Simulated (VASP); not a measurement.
# Ru (P6_3/mmc) in VASP: further runs, part 2 of 2

VASP 6.6.1.

## (5) Single point, BHLYP

POSCAR reads:

```
Ru
1.0
    2.7588683749      0.0000000000      0.0000000000
   -1.3794341875      2.3892500984      0.0000000000
    0.0000000000      0.0000000000      4.3658801443
Ru
2
Direct
    0.6666666667      0.3333333333      0.7500000000
    0.3333333333      0.6666666667      0.2500000000
```

INCAR.step1 reads:

```
SYSTEM = Ru
PREC     = Accurate       ! precision mode
ENCUT    = 420            ! plane-wave cutoff, eV
EDIFF    = 1E-5           ! SCF threshold, eV
ISMEAR   = -1             ! smearing method
SIGMA    = 0.05           ! smearing width, eV
LREAL    = .FALSE.        ! projectors in reciprocal space
LASPH    = .TRUE.         ! aspherical terms in the spheres
NELM     = 120            ! most SCF steps
ALGO     = Normal         ! electronic algorithm
ISIF     = 2              ! what is computed and relaxed
LWAVE    = .TRUE.         ! write WAVECAR
LCHARG   = .FALSE.        ! write CHGCAR
NBANDS   = 23             ! bands
GGA      = PE             ! functional
GGA_COMPAT= .FALSE.
```

INCAR.step2 reads:

```
SYSTEM = Ru
PREC     = Accurate       ! precision mode
ENCUT    = 420            ! plane-wave cutoff, eV
EDIFF    = 1E-6           ! SCF threshold, eV
ISMEAR   = -1             ! smearing method
SIGMA    = 0.05           ! smearing width, eV
LREAL    = .FALSE.        ! projectors in reciprocal space
LASPH    = .TRUE.         ! aspherical terms in the spheres
NELM     = 120            ! most SCF steps
ALGO     = Normal         ! electronic algorithm
ISIF     = 2              ! what is computed and relaxed
LWAVE    = .FALSE.        ! write WAVECAR
LCHARG   = .FALSE.        ! write CHGCAR
GGA      = B5             ! functional
LHFCALC  = .TRUE.         ! exact exchange
AEXX     = 0.5            ! exact-exchange fraction
ALDAX    = 0.5          
AGGAX    = 0.5          
AGGAC    = 1.0          
ALDAC    = 0.0          
PRECFOCK = Normal       
NBANDS   = 23             ! bands
ISTART   = 1            
GGA_COMPAT= .FALSE.
```

KPOINTS reads:

```
regular mesh
0
G
  6 6 3
  0 0 0
```

Potentials or basis: VASP PAW PBE potentials, release 64 (Ru_sv).

On the command line:

```bash
$ cat potpaw_PBE.64/Ru_sv/POTCAR > POTCAR
$ cp INCAR.step1 INCAR
$ mpirun -np 1 vasp_std > vasp.out
$ cp INCAR.step2 INCAR
$ mpirun -np 1 vasp_std > vasp.out
```

OUTCAR:

```text
SYSTEM = Ru
   PREC = Accurate
   ENCUT = 420
   EDIFF = 1E-6
   ISMEAR = -1
   LREAL = .FALSE.
   LASPH = .TRUE.
   NELM = 120
   ISIF = 2
   GGA = B5
   LHFCALC = .TRUE.
   AEXX = 0.5
   PRECFOCK = Normal
   ISTART = 1

 ion  position               nearest neighbor table
   1  0.667  0.333  0.750-   2 2.70   2 2.70   2 2.70   2 2.70   2 2.70   2 2.70
   2  0.333  0.667  0.250-   1 2.70   1 2.70   1 2.70   1 2.70   1 2.70   1 2.70

  LATTYP: Found a hexagonal cell.
 ALAT       =     2.7588683749
 C/A-ratio  =     1.5824894671

  Lattice vectors:

 A1 = (   2.7588683749,   0.0000000000,   0.0000000000)
 A2 = (  -1.3794341875,   2.3892500984,   0.0000000000)
 A3 = (   0.0000000000,   0.0000000000,   4.3658801443)

Analysis of symmetry for initial positions (statically):
=====================================================================
 Subroutine PRICEL returns:
 Original cell was already a primitive cell.

 Routine SETGRP: Setting up the symmetry group for a
 hexagonal supercell.

 Subroutine GETGRP returns: Found 24 space group operations
 (whereof 12 operations were pure point group operations)
 out of a pool of 24 trial point group operations.

The static configuration has the point symmetry D_3d.
 The point group associated with its full space group is D_6h.

Analysis of symmetry for dynamics (positions and initial velocities):
=====================================================================
 Subroutine PRICEL returns:
 Original cell was already a primitive cell.

 Routine SETGRP: Setting up the symmetry group for a
 hexagonal supercell.

 Subroutine GETGRP returns: Found 24 space group operations
 (whereof 12 operations were pure point group operations)
 out of a pool of 24 trial point group operations.

The dynamic configuration has the point symmetry D_3d.
 The point group associated with its full space group is D_6h.

 Subroutine INISYM returns: Found 24 space group operations
 (whereof 12 operations are pure point group operations),
 and found     1 'primitive' translations

----------------------------------------------------------------------------------------

                                     Primitive cell

  volume of cell :      28.7783

  direct lattice vectors                    reciprocal lattice vectors
     2.758868375  0.000000000  0.000000000     0.362467456  0.209270683  0.000000000
    -1.379434188  2.389250098  0.000000000     0.000000000  0.418541366  0.000000000
     0.000000000  0.000000000  4.365880144     0.000000000  0.000000000  0.229048890

  length of vectors
     2.758868375  2.758868375  4.365880144     0.418541366  0.418541366  0.229048890

  position of ions in fractional coordinates (direct lattice)
     0.666666667  0.333333333  0.750000000
     0.333333333  0.666666667  0.250000000

  ion indices of the primitive-cell ions
   primitive index   ion index
                 1           1
                 2           2

[... 31 lines left out ...]
  0.500000  0.000000  0.000000      3.000000
  0.166667  0.166667  0.000000      6.000000
  0.333333  0.166667  0.000000     12.000000
  0.333333  0.333333  0.000000      2.000000
  0.000000  0.000000  0.333333      2.000000
  0.166667  0.000000  0.333333     12.000000
  0.333333 -0.000000  0.333333     12.000000
  0.500000  0.000000  0.333333      6.000000
  0.166667  0.166667  0.333333     12.000000
  0.333333  0.166667  0.333333     24.000000
  0.333333  0.333333  0.333333      4.000000
   k-points           NKPTS =     14   k-points in BZ     NKDIM =    108   number of bands    NBANDS=     23
   number of dos      NEDOS =    301   number of ions     NIONS =      2
   total plane-waves  NPLWV =   9720
   dimension x,y,z NGX =    18 NGY =   18 NGZ =   30
   dimension x,y,z NGXF=    36 NGYF=   36 NGZF=   60
   ions per type =               2
   NGX,Y,Z   is equivalent  to a cutoff of  10.85, 10.85, 11.42 a.u.
   NGXF,Y,Z  is equivalent  to a cutoff of  21.69, 21.69, 22.85 a.u.
 SYSTEM =  Ru
   PREC   = accura    normal or accurate (medium, high low for compatibility)
   ISTART =      1    job   : 0-new  1-cont  2-samecut
   ICHARG =      0    charge: 1-file 2-atom 10-const
   ISPIN  =      1    spin polarized calculation?
   LNONCOLLINEAR =      F non collinear calculations
   LSORBIT =      F    spin-orbit coupling
   LASPH  =      T    aspherical Exc in radial PAW
   ENCUT  =  420.0 eV  30.87 Ry    5.56 a.u.   4.61  4.61  7.30*2*pi/ulx,y,z
   NELM   =    120;   NELMIN=  2; NELMDL=  0     # of ELM steps
   EDIFF  = 0.1E-05   stopping-criterion for ELM
   LREAL  =      F    real-space projection
   EDIFFG = 0.1E-04   stopping-criterion for IOM
   NSW    =      0    number of steps for IOM
   IBRION =     -1    ionic relax: 0-MD 1-quasi-New 2-CG
   NFREE  =      0    steps in history (QN), initial steepest desc. (CG)
   ISIF   =      2    stress and relaxation
   ISYM   =      3    0-nonsym 1-usesym 2-fastsym
   POTIM  = 0.5000    time-step for ionic-motion
   TEBEG  =    0.0;   TEEND  =   0.0 temperature during run
   PSTRESS=    0.0 pullay stress
   NELECT =      32.0000    total number of electrons
   NUPDOWN=      -1.0000    fix difference up-down
   EMIN   =  10.00;   EMAX   =-10.00  energy-range for DOS
   EFERMI =   0.00;   METHOD = LEGACY
   ISMEAR =    -1;   SIGMA  =   0.05  broadening in eV -4-tet -1-fermi 0-gaus
   EFERMI_NEDOS =   21; number of points for ismear=-14 and -15
   IALGO  =     38    algorithm
   IMIX   =      1    mixing-type and parameters
     AMIX     =   0.40;   BMIX     =  1.00
     AMIX_MAG =   1.60;   BMIX_MAG =  1.00
  volume/ion in A,a.u.               =      14.39        97.10
  Fermi-wavevector in a.u.,A,eV,Ry     =   1.696042  3.205055 39.137970  2.876560
  Thomas-Fermi vector in A             =   2.776977
   LORBIT       =      0    0 simple, 1 ext, 2 COOP (PROOUT), +10 PAW based schemes
   GGA     = B5    functional components
   LHFCALC =     T    Hartree Fock is set to
   PRECFOCK=normal    Normal, Fast or Accurate (Low or Medium for compatibility)
   ENCUT4O =  -1.0   cutoff for four orbital integrals eV
   NKREDX  =     1    reduce k-point grid by
   NKREDY  =     1    reduce k-point grid by
   NKREDZ  =     1    reduce k-point grid by
   AEXX    =    0.5000 exact exchange contribution
   HFSCREEN=    0.0000 screening length (either q_TF or 0.3 A-1)
   HFSCREENC=   0.0000 screening length for correlation (either q_TF or 0.3 A-1)
   ENCUTFOCK=  -1.0 apply spherical cutoff to Coloumb kernel
   IVDW    =     0    specifies the selected vdW correction
   LEPSILON=     F    determine dielectric tensor
   LRPA    =     F    only Hartree local field effects (RPA)
 non-spin polarized calculation
  energy-cutoff  :      420.00
  volume of cell :       28.78
 maximum number of plane-waves:       576
  NGX = 14; NGY = 14; NGZ = 24

 number of electron      31.9999986 magnetization

 Free energy of the ion-electron system (eV)
  ---------------------------------------------------
  ext. energy  EPLUGINS =         0.00000000
  ---------------------------------------------------
  free energy    TOTEN  =       -26.41058595 eV

  energy without entropy =      -26.41058197  energy(sigma->0) =      -26.41058396

 E-fermi :  13.8198     XC(G=0):  -7.2123

 val. band max:       13.3015244436   @ k =   0.1667   0.1667   0.0000
 cond. band min:      14.3382698645   @ k =   0.5000   0.0000   0.3333
 fundamental gap:      1.0367454209
 Fermi energy:        13.8197907303

 k-point     1 :       0.0000    0.0000    0.0000
  band No.  band energies     occupation
      1     -68.8207      2.00000
      2     -68.6013      2.00000
      3     -36.6142      2.00000
      4     -35.5411      2.00000
      5     -35.5411      2.00000
      6     -35.3426      2.00000
[... 353 lines left out ...]
     22      28.6180      0.00000
     23      28.6566      0.00000

------------------------ aborting loop because EDIFF is reached ----------------------------------------

  FORCE on cell =-STRESS in cart. coord.  units (eV):
  Direction    XX          YY          ZZ          XY          YZ          ZX
  --------------------------------------------------------------------------------------
  -------------------------------------------------------------------------------------
  Total       -4.0863487     -4.0863487     -6.1132218      0.0000000     -0.0000000      0.0000000
  in kB     -227.5001070   -227.5001070   -340.3426191      0.0000000     -0.0000000      0.0000000
  external PRESSURE =    -265.1142777 kB  Pullay stress =       0.0000000 kB

 VOLUME and BASIS-vectors are now :
 -----------------------------------------------------------------------------
  energy-cutoff  :      420.00
  volume of cell :       28.78
      direct lattice vectors                 reciprocal lattice vectors
     2.758868375  0.000000000  0.000000000     0.362467456  0.209270683  0.000000000
    -1.379434188  2.389250098  0.000000000     0.000000000  0.418541366  0.000000000
     0.000000000  0.000000000  4.365880144     0.000000000  0.000000000  0.229048890

 POSITION                                       TOTAL-FORCE (eV/Angst)
 -----------------------------------------------------------------------------------
      1.37943      0.79642      3.27441        -0.000000     -0.000000     -0.000000
     -0.00000      1.59283      1.09147         0.000000      0.000000      0.000000
 -----------------------------------------------------------------------------------
    total drift:                               -0.000000      0.000000      0.000000

  FREE ENERGIE OF THE ION-ELECTRON SYSTEM (eV)
  ---------------------------------------------------
  free  energy   TOTEN  =       -26.4105859545 eV

  energy  without entropy=      -26.4105819705  energy(sigma->0) =      -26.41058396
```

It took 12 min on 1 thread of Intel Xeon 6975P-C (Granite Rapids), shared host; peak memory 0.13 GiB.

What came out:

| Item | Value |
| --- | --- |
| Free energy | -26.4106 eV |
| Pressure | -26.5 GPa |
| Band gap on the k mesh | zero (bands 16 and 17 overlap by 5.85 eV) |

Stress tensor (GPa, compression positive):
```
-22.75   0.00   0.00
  0.00 -22.75   0.00
  0.00   0.00 -34.03
```

Caveat: the k points lie up to 0.48 Å⁻¹ apart, too coarse for converged energies and pressures of a metal; the PAW data sets were made with another functional, which shifts forces and pressure a little.

## (6) Overview

| level | potentials or basis | cell | k mesh | cutoff (eV) | grid for exact exchange (PRECFOCK) | share of exact exchange | gap on the mesh (eV) | pressure (GPa) |
| --- | --- | --- | --- | --- | --- | --- | --- | --- |
| r2SCANh | VASP PAW PBE potentials, release 64 (Ru_pv) | a = 2.759, b = 2.759, c = 4.366 Å, angles 90.0, 90.0, 120.0°, 2 atoms | 6 × 6 × 3 | 520 | Normal | 0.1 | none | -21.5 |
| r2SCAN+rVV10 | VASP PAW PBE potentials, release 64 (Ru_sv) | a = 2.759, b = 2.759, c = 4.366 Å, angles 90.0, 90.0, 120.0°, 2 atoms | 11 × 11 × 6 | 620 | - | - | none | -20.7 |
| r2SCAN | VASP PAW PBE potentials, release 64 (Ru_sv) | a = 2.632, b = 2.632, c = 4.174 Å, angles 90.0, 90.0, 120.0°, 2 atoms | 11 × 11 × 6 | 620 | - | - | none | 30.2 |
| BHLYP | VASP PAW PBE potentials, release 64 (Ru_sv) | a = 2.759, b = 2.759, c = 4.366 Å, angles 90.0, 90.0, 120.0°, 2 atoms | 6 × 6 × 3 | 420 | Normal | 0.5 | none | -26.5 |

Alike in all rows: task single point; no spin polarisation; smearing fermi-dirac 0.05 eV.

Caveats: some runs use coarse meshes; the PAW data sets were made with another functional, which shifts forces and pressure a little; the cell stands under tension (at least some runs); the cell stands under pressure (at least some runs).

Total energies depend on the potentials used, so only differences within one code and one set of settings carry meaning.

The gap in the log of VASP goes by the Fermi energy; the results here count the filled bands.